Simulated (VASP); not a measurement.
# Si18CN24 (a cell with a defect) in VASP: single point with PBE

Aim: the single point of Si18CN24 (a cell with a defect) with PBE.

Everything below comes from runs of VASP 6.6.1. Logs are shortened: lines on timing, memory, paths and dates and some standing lists are left out, and cuts for length are marked.

### Step 1. The cell of the first run

The cell holds a defect, 43 atoms: a = 7.663 Å, b = 7.663 Å, c = 8.778 Å, α = 90.00°, β = 90.00°, γ = 120.00°.

### Step 2. Single point, PBE

File INCAR:

```
PREC = Accurate
ENCUT = 520
EDIFF = 1E-6
ISMEAR = -1
SIGMA = 0.01
LREAL = Auto
LASPH = T
NELM = 60
ALGO = Normal
ISIF = 2
LWAVE = F
LCHARG = T
GGA = PE
LELF = T
LVHAR = T
NBANDS = 125
```

File KPOINTS:

```
Automatic mesh
0
Gamma
  1 1 1
  0.25 0.25 0.25
```

File POSCAR:

```
Si18CN24
1.0
    7.6633883300      0.0000000000      0.0000000000
   -3.8316941700      6.6366889800      0.0000000000
    0.0000000000      0.0000000000      8.7784169900
Si N C
18 24 1
Direct
    0.2318260236      0.8253951656      0.2483216510
    0.4023433372      0.2305012341      0.0837152075
    0.8226685100      0.5937799725      0.0838081628
    0.1718260360      0.4066490095      0.2501438474
    0.5900555672      0.7684410126      0.2492840113
    0.7659618294      0.1741949944      0.0837171441
    0.2449886431      0.8519555485      0.5833026622
    0.4057277481      0.2350245740      0.4153821816
    0.8133381823      0.5891400082      0.4117576101
    0.1766739271      0.4129990133      0.5836397389
    0.5930489170      0.7714559196      0.5836793816
    0.7672507679      0.1738767635      0.4170024054
    0.2315466047      0.8253585510      0.9189630669
    0.4053982441      0.2349561664      0.7520211227
    0.8131345913      0.5888805415      0.7558579192
    0.1718185518      0.4067817564      0.9172032964
    0.5900230311      0.7684578885      0.9180421720
    0.7672346757      0.1738722431      0.7504146827
    0.3305103232      0.6658433163      0.2478743038
    0.6633066317      0.3326899914      0.0837678366
    0.9668746588      0.6710201447      0.2510423010
    0.2951961468      0.9694175845      0.0836264671
    0.6674999327      0.6998839352      0.0836777292
    0.3266086437      0.3001421350      0.2495970518
    0.0277072304      0.3320129972      0.0836633758
    0.7016464422      0.0301853832      0.2499946178
    0.3313474843      0.6746852253      0.5836024884
    0.6654007758      0.3328014928      0.4153060858
    0.9560885429      0.6718875954      0.5839542603
    0.3196761429      0.9764258984      0.4061069330
    0.6596904043      0.6948962071      0.4152301040
    0.3364636125      0.3084414542      0.5836332457
    0.0297190398      0.3341319756      0.4178191813
    0.6933954913      0.0318368091      0.5837092275
    0.3305694238      0.6660155408      0.9193679235
    0.6649950860      0.3324499621      0.7522559030
    0.9667882948      0.6709405870      0.9165253837
    0.3175224032      0.9759438810      0.7608214565
    0.6597665226      0.6949698884      0.7522380183
    0.3265421117      0.3002183779      0.9178359845
    0.0296950570      0.3341518650      0.7495622511
    0.7011927783      0.0301627816      0.9173021752
    0.0306127257     -0.0980234273      0.5835367591
```

Potentials or basis: VASP PAW PBE potentials, release 64 (Si, N, C).

The run is started by

```bash
cat potpaw_PBE.64/Si/POTCAR potpaw_PBE.64/N/POTCAR potpaw_PBE.64/C/POTCAR > POTCAR
mpirun -np 1 vasp_std > vasp.out
```

OUTCAR:

```text
PREC = Accurate
   ENCUT = 520
   EDIFF = 1E-6
   ISMEAR = -1
   LREAL = Auto
   LASPH = T
   NELM = 60
   ISIF = 2
   GGA = PE

 ion  position               nearest neighbor table
   1  0.232  0.825  0.248-  30 1.71  19 1.73  22 1.73  21 1.77  13 2.89   7 2.95   5 2.99   4 3.01
                             2 3.06   3 3.08   8 3.10   9 3.13
   2  0.402  0.231  0.084-  22 1.74  20 1.75  24 1.75  40 1.75   8 2.91  14 2.91   6 3.03   3 3.03
                             1 3.06  13 3.06   4 3.08  16 3.08
   3  0.823  0.594  0.084-  23 1.74  20 1.75  21 1.75  37 1.75   9 2.88  15 2.88   6 3.02   2 3.03
                             5 3.08  17 3.08  13 3.08   1 3.08
   4  0.172  0.407  0.250-  19 1.73  24 1.74  25 1.75  33 1.75  16 2.92  10 2.93   1 3.01   5 3.01
                             8 3.07  12 3.07   6 3.07   2 3.08
   5  0.590  0.768  0.249-  19 1.74  31 1.74  26 1.74  23 1.75  17 2.91  11 2.94   1 2.99   4 3.01
                             9 3.03   6 3.07  12 3.07   3 3.08
   6  0.766  0.174  0.084-  26 1.75  20 1.75  42 1.75  25 1.75  12 2.93  18 2.93   3 3.02   2 3.03
                             5 3.07  17 3.07   4 3.07  16 3.07
   7  0.245  0.852  0.583-  30 1.76  38 1.76  27 1.78  43 1.86  29 1.94   1 2.95   8 2.95  14 2.95
                            13 2.95  11 3.02  10 3.14
   8  0.406  0.235  0.415-  28 1.74  24 1.74  30 1.75  32 1.75   2 2.91   9 2.94   7 2.95  14 2.96
                            12 3.03   4 3.07  10 3.08   1 3.10
   9  0.813  0.589  0.412-  28 1.71  31 1.73  21 1.74  29 1.79  43 2.61   3 2.88   8 2.94  15 3.02
[... 14 lines left out ...]
                            14 3.07  18 3.07   6 3.07   2 3.08
  17  0.590  0.768  0.918-  35 1.73  39 1.74  42 1.74  23 1.75   5 2.91  11 2.94  13 2.99  16 3.01
                            15 3.03   6 3.07  18 3.07   3 3.08
  18  0.767  0.174  0.750-  34 1.74  36 1.74  42 1.75  41 1.76   6 2.93  12 2.93  15 3.02  14 3.03
                            11 3.05  16 3.07  17 3.07  10 3.10
  19  0.331  0.666  0.248-   1 1.73   4 1.73   5 1.74
  20  0.663  0.333  0.084-   2 1.75   6 1.75   3 1.75
  21  0.967  0.671  0.251-   9 1.74   3 1.75   1 1.77
  22  0.295  0.969  0.084-  13 1.73   1 1.73   2 1.74
  23  0.667  0.700  0.084-   3 1.74   5 1.75  17 1.75
  24  0.327  0.300  0.250-   8 1.74   4 1.74   2 1.75
  25  0.028  0.332  0.084-  16 1.75   4 1.75   6 1.75
  26  0.702  0.030  0.250-   5 1.74   6 1.75  12 1.75
  27  0.331  0.675  0.584-  10 1.75  11 1.76   7 1.78
  28  0.665  0.333  0.415-   9 1.71   8 1.74  12 1.74
  29  0.956  0.672  0.584-  43 1.56  15 1.78   9 1.79   7 1.94
  30  0.320  0.976  0.406-   1 1.71   8 1.75   7 1.76
  31  0.660  0.695  0.415-   9 1.73   5 1.74  11 1.76
  32  0.336  0.308  0.584-   8 1.75  14 1.75  10 1.77
  33  0.030  0.334  0.418-   4 1.75  10 1.75  12 1.76
  34  0.693  0.032  0.584-  18 1.74  12 1.74  11 1.74
  35  0.331  0.666  0.919-  13 1.73  17 1.73  16 1.73
  36  0.665  0.332  0.752-  15 1.71  14 1.74  18 1.74
  37  0.967  0.671  0.917-  15 1.74   3 1.75  13 1.77
  38  0.318  0.976  0.761-  13 1.71  14 1.75   7 1.76
  39  0.660  0.695  0.752-  15 1.73  17 1.74  11 1.76
  40  0.327  0.300  0.918-  14 1.74  16 1.74   2 1.75
  41  0.030  0.334  0.750-  16 1.75  10 1.75  18 1.76
  42  0.701  0.030  0.917-  17 1.74   6 1.75  18 1.75
  43  0.031  0.902  0.584-  29 1.56   7 1.86   9 2.61
[... 217 lines left out ...]
   IALGO  =     38    algorithm
   IMIX   =      4    mixing-type and parameters
     AMIX     =   0.40;   BMIX     =  1.00
     AMIX_MAG =   1.60;   BMIX_MAG =  1.00
  volume/ion in A,a.u.               =      10.38        70.07
  Fermi-wavevector in a.u.,A,eV,Ry     =   1.244221  2.351236 21.062970  1.548085
  Thomas-Fermi vector in A             =   2.378497
   LORBIT       =      0    0 simple, 1 ext, 2 COOP (PROOUT), +10 PAW based schemes
   GGA     = PE    functional components
   LHFCALC =     F    Hartree Fock is set to
   AEXX    =    0.0000 exact exchange contribution
   IVDW    =     0    specifies the selected vdW correction
   LEPSILON=     F    determine dielectric tensor
   LRPA    =     F    only Hartree local field effects (RPA)
 non-spin polarized calculation
  energy-cutoff  :      520.00
  volume of cell :      446.47
 maximum number of plane-waves:     12026
 NGX is ok and might be reduce to    60

 number of electron     195.9999995 magnetization

 Free energy of the ion-electron system (eV)
  ---------------------------------------------------
  ext. energy  EPLUGINS =         0.00000000
  ---------------------------------------------------
  free energy    TOTEN  =      -345.24942362 eV

  energy without entropy =     -345.24942362  energy(sigma->0) =     -345.24942362

 E-fermi :   8.2998     XC(G=0): -10.8554

 val. band max:        8.1110504672   @ k =  -0.2500  -0.2500   0.2500
 cond. band min:       8.4873943886   @ k =   0.2500   0.2500   0.2500
 fundamental gap:      0.3763439214
 Fermi energy:         8.2997818559

 k-point     1 :       0.2500    0.2500    0.2500
  band No.  band energies     occupation
      1     -11.3898      2.00000
      2     -10.8353      2.00000
      3     -10.4403      2.00000
      4     -10.3579      2.00000
      5     -10.1248      2.00000
      6      -9.8098      2.00000
[... 667 lines left out ...]
    109      12.4357      0.00000
    110      12.4958      0.00000
 [bands above 110 left out]

------------------------ aborting loop because EDIFF is reached ----------------------------------------

  FORCE on cell =-STRESS in cart. coord.  units (eV):
  Direction    XX          YY          ZZ          XY          YZ          ZX
  --------------------------------------------------------------------------------------
  -------------------------------------------------------------------------------------
  Total        3.3195964      7.9979116      6.6188992      3.0627299     -0.0558936     -0.1782162
  in kB       11.9126220     28.7011090     23.7524189     10.9908373     -0.2005783     -0.6395423
  external PRESSURE =      21.4553833 kB  Pullay stress =       0.0000000 kB

 VOLUME and BASIS-vectors are now :
 -----------------------------------------------------------------------------
  energy-cutoff  :      520.00
  volume of cell :      446.47
      direct lattice vectors                 reciprocal lattice vectors
     7.663388330  0.000000000  0.000000000     0.130490582  0.075338772  0.000000000
    -3.831694170  6.636688980  0.000000000     0.000000000  0.150677545  0.000000000
     0.000000000  0.000000000  8.778416990     0.000000000  0.000000000  0.113915755

 POSITION                                       TOTAL-FORCE (eV/Angst)
 -----------------------------------------------------------------------------------
     -1.38609      5.47789      2.17987        -0.104214     -0.097700     -0.051272
      2.20010      1.52977      0.73489        -0.034676      0.086038     -0.006844
      4.02925      3.94073      0.73570         0.018445     -0.027316     -0.009636
     -0.24138      2.69880      2.19587        -0.039927     -0.004489      0.008284
      1.57739      5.09990      2.18832         0.027315     -0.076563     -0.011408
      5.20240      1.15608      0.73490         0.095835      0.093475     -0.010052
[... 35 lines left out ...]
      5.25794      0.20018      8.05246         0.001224      0.072919      0.016391
     -3.22150      5.98614      5.12253         0.077097     -0.109954      0.035041
 -----------------------------------------------------------------------------------
    total drift:                                0.000327      0.002930     -0.002894

  FREE ENERGIE OF THE ION-ELECTRON SYSTEM (eV)
  ---------------------------------------------------
  free  energy   TOTEN  =      -345.2494236173 eV

  energy  without entropy=     -345.2494236154  energy(sigma->0) =     -345.24942362
```

stdout:

```text
POSCAR found type information on POSCAR SiN C
 POSCAR found :  3 types and      43 ions
 scaLAPACK will be used
 LDA part: xc-table for (Slater+PW92), standard interpolation
 POSCAR, INCAR and KPOINTS ok, starting setup
 FFT: planning ... GRIDC
 FFT: planning ... GRID_SOFT
 FFT: planning ... GRID
 WAVECAR not read
 entering main loop
```

Wall time 9.4 min (1 thread of Intel Xeon 6975P-C (Granite Rapids), shared host); peak memory 0.64 GiB.

Results:

```
Free energy            : -345.2494 eV
Pressure               : 2.1 GPa
Largest force          : 0.167 eV/Å
Band gap on the k mesh : 0.38 eV
```

Forces on the atoms (eV/Å):
```
Si  -0.104 -0.098 -0.051
Si  -0.035  0.086 -0.007
Si   0.018 -0.027 -0.010
Si  -0.040 -0.004  0.008
Si   0.027 -0.077 -0.011
Si   0.096  0.093 -0.010
Si  -0.047 -0.138 -0.014
Si  -0.013  0.044 -0.066
Si   0.020 -0.026  0.015
Si  -0.046 -0.013  0.007
Si   0.037 -0.091  0.018
Si   0.076  0.093 -0.010
Si  -0.105 -0.117  0.058
Si  -0.021  0.048  0.051
Si   0.002 -0.011 -0.016
Si  -0.037  0.000 -0.007
Si   0.036 -0.077  0.015
Si   0.083  0.096 -0.005
N   -0.003  0.014  0.009
N    0.032  0.011  0.002
N    0.110  0.125  0.017
N    0.031 -0.083 -0.003
N   -0.029  0.013  0.002
N    0.023 -0.018  0.007
N   -0.091 -0.097  0.002
N   -0.006  0.069  0.005
N   -0.041  0.017  0.002
N    0.048 -0.043  0.031
N    0.021  0.095 -0.011
N   -0.003  0.069  0.035
N   -0.024  0.028  0.011
N   -0.010 -0.024  0.006
N   -0.083 -0.090 -0.035
N   -0.045  0.110  0.003
N   -0.026  0.012 -0.011
N    0.051 -0.044 -0.029
N    0.096  0.098 -0.008
N    0.012  0.088 -0.048
N   -0.041  0.012 -0.027
N    0.031 -0.020  0.000
N   -0.084 -0.085  0.024
N    0.001  0.073  0.016
C    0.077 -0.110  0.035
```

Levels at points of the mesh, in eV from the valence-band top:
```csv
k point,band 95,band 96,band 97,band 98,band 99,band 100,band 101,band 102
"(0.25, 0.25, 0.25)",-2.01,-1.97,-1.77,0.00,0.38,3.33,3.46,3.57
```
